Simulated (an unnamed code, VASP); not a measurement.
**One calculation of Hf3Si2O, two programs**

File INCAR:

```
SYSTEM = Hf3Si2O
PREC = Accurate
ENCUT = 600
EDIFF = 1E-6
ISMEAR = 0
SIGMA = 0.1
LREAL = .FALSE.
LASPH = .TRUE.
NELM = 80
ALGO = Normal
ISIF = 3
LWAVE = .FALSE.
LCHARG = .FALSE.
GGA = PE
IBRION = 2
NSW = 100
EDIFFG = -0.01
```

Contents of KPOINTS:

```
Automatic mesh
0
G
  6 6 10
  0 0 0
```

File POSCAR:

```
Hf3Si2O
1.0
    6.4517447721      0.0000000000      0.0000000000
   -3.2258723860      5.5873748713      0.0000000000
    0.0000000000      0.0000000000      3.7179562061
Hf Si O
3 2 1
Direct
    0.5000000000      0.0000000000      0.5000000000
    0.0000000000      0.5000000000      0.5000000000
    0.5000000000      0.5000000000      0.5000000000
    0.3333333333      0.6666666667      0.0000000000
    0.6666666667      0.3333333333      0.0000000000
    0.0000000000      0.0000000000      0.0000000000
```

Input for the unnamed code:

```yaml
crystal:
  lattice:
    - [6.4517447721, 0.0, 0.0]
    - [-3.225872386, 5.5873748713, 0.0]
    - [0.0, 0.0, 3.7179562061]
  atoms:
    - { symbol: Hf, position: [0.5, 0.0, 0.5] }
    - { symbol: Hf, position: [0.0, 0.5, 0.5] }
    - { symbol: Hf, position: [0.5, 0.5, 0.5] }
    - { symbol: Si, position: [0.3333333333, 0.6666666667, 0.0] }
    - { symbol: Si, position: [0.6666666667, 0.3333333333, 0.0] }
    - { symbol: O, position: [0.0, 0.0, 0.0] }
basis:
  ecutwfc: 420
kpoints:
  mp_grid: { grid: [6, 6, 10] }
hamiltonian:
  xc: pbe
scf:
  occupations: { method: gaussian, width: 0.1 }
output:
  forces: true
  stress: true
  eigenvalues: true
  write_density: true
  write_potential: true
  elf: true
  volumetric_format: npy
relax:
  adjacent_minimum: "off"
  f_tol: 0.01
  max_steps: 80
  cell: { stress_tol: 0.05 }
```

Change from the starting cell: species swapped into the PrCo3Ni2 type (P6/mmm, No. 191).

Alike in both runs: task relaxation of cell and atoms; functional PBE; k mesh 6 × 6 × 10; occupations gaussian, width 0.1 eV; no spin polarisation.

|  | VASP | unnamed code |
| --- | --- | --- |
| version | VASP 6.6.1 | unnamed code |
| potentials or method | VASP PAW PBE potentials, release 64 (Hf_pv, Si, O) | scalar-relativistic, plane waves, PAW |
| plane-wave cutoff (eV) | 600 | 420 |
| valence electrons in the cell | 44 | 92 |

VASP gave:

```
gap on the k mesh at the Fermi level, each at its own relaxed structure (eV)  : none
relaxed volume (Å³/atom)                                                      : 22.27
relaxed length of the cell vector where the two differ most in proportion (Å) : 6.446
```

Q: Estimate the unnamed code's values.

A: gap on the k mesh at the Fermi level, each at its own relaxed structure (eV): none; relaxed volume (Å³/atom): 22.31; relaxed length of the cell vector where the two differ most in proportion (Å): 6.450.

A gap of «none» marks a metal or a gap that the smearing closes. VASP's potentials hold 44 valence electrons a cell and the unnamed code's 92, so a difference there can come from the potentials and not from the codes.

Spin-orbit coupling is off throughout.

Cost of the runs:

- unnamed code: 155 s of wall time on 1 thread of an Intel Xeon at 2.5 GHz (Skylake/Cascade Lake), started by `dft run input.yaml --threads 1 --pin off --max-ram 2560MiB --backend cpu --events-out ev --progress --plain --runs-dir out`.

Each time is that of a single run on a shared host, so it is rough. The unnamed code's time covers its whole relaxation, of 4 steps. The unnamed code was a development build.
